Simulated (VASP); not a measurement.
Set up this calculation in VASP 6.6.1, as the native input.

```
Task                   : relaxation of cell and atoms
Functional             : revPBE
Potentials or basis    : VASP PAW PBE potentials, release 64 (Ti_sv, Si)
Cutoff                 : 600 eV
k mesh                 : 12 × 12 × 12
Occupations            : fermi-dirac, width 0.05 eV
Spin                   : no spin polarisation
Dipole correction      : no
Further INCAR settings : ALGO = Normal; EDIFF = 1e-07; IBRION = 2; EDIFFG = -0.01; NSW = 60; ISIF = 3
```

The structure of TiSi2 lies in POSCAR:

```
TiSi2
1.0
   -1.4728720000      1.7121300000      4.2120830000
    1.4728720000     -1.7121300000      4.2120830000
    1.4728720000      1.7121300000     -4.2120830000
Ti Si
1 2
Direct
    0.0000000000      0.0000000000      0.0000000000
    0.6700780000      0.6700780000      0.0000000000
    0.3299220000      0.3299220000      0.0000000000
```

The input as run:

INCAR

```
SYSTEM = TiSi2
  ALGO = Normal
  EDIFF = 1E-7
  EDIFFG = -0.01
  ENCUT = 600
  GGA = RE
  IBRION = 2
  ISIF = 3
  ISMEAR = -1
  LASPH = .True.
  LCHARG = .False.
  LREAL = .False.
  LWAVE = .False.
  NELM = 80
  NSW = 60
  PREC = Accurate
  SIGMA = 0.05
```

KPOINTS

```
k-points
0
Gamma
  12 12 12
  0 0 0
```

Potentials or basis: VASP PAW PBE potentials, release 64 (Ti_sv, Si).

Command:

```bash
$ cat potpaw_PBE.64/Ti_sv/POTCAR potpaw_PBE.64/Si/POTCAR > POTCAR
$ mpirun -np 1 vasp_std > vasp.out
```

It gave:

| Quantity | Value |
| --- | --- |
| Relaxed volume | 14.36 Å³/atom |
| Relaxed cell | a = 4.791 Å, b = 4.791 Å, c = 4.791 Å, α = 143.88°, β = 137.96°, γ = 56.60° |
| Space group after relaxing (to 0.1 Å) | Immm (No. 71) |
| Energy gained by relaxing | 1.3 meV/atom |
| Ionic steps | 5 |
| Pressure after relaxing | 0.0 GPa |
| Largest force after relaxing | 0.003 eV/Å |
| Band gap on the k mesh | zero (bands 10 and 11 overlap by 2.28 eV) |

Caveat: the PAW data sets were made with another functional, which shifts forces and pressure a little.

Run time: 33 min on 1 thread of Intel Xeon 8259CL (shared host), peak memory 0.41 GiB.
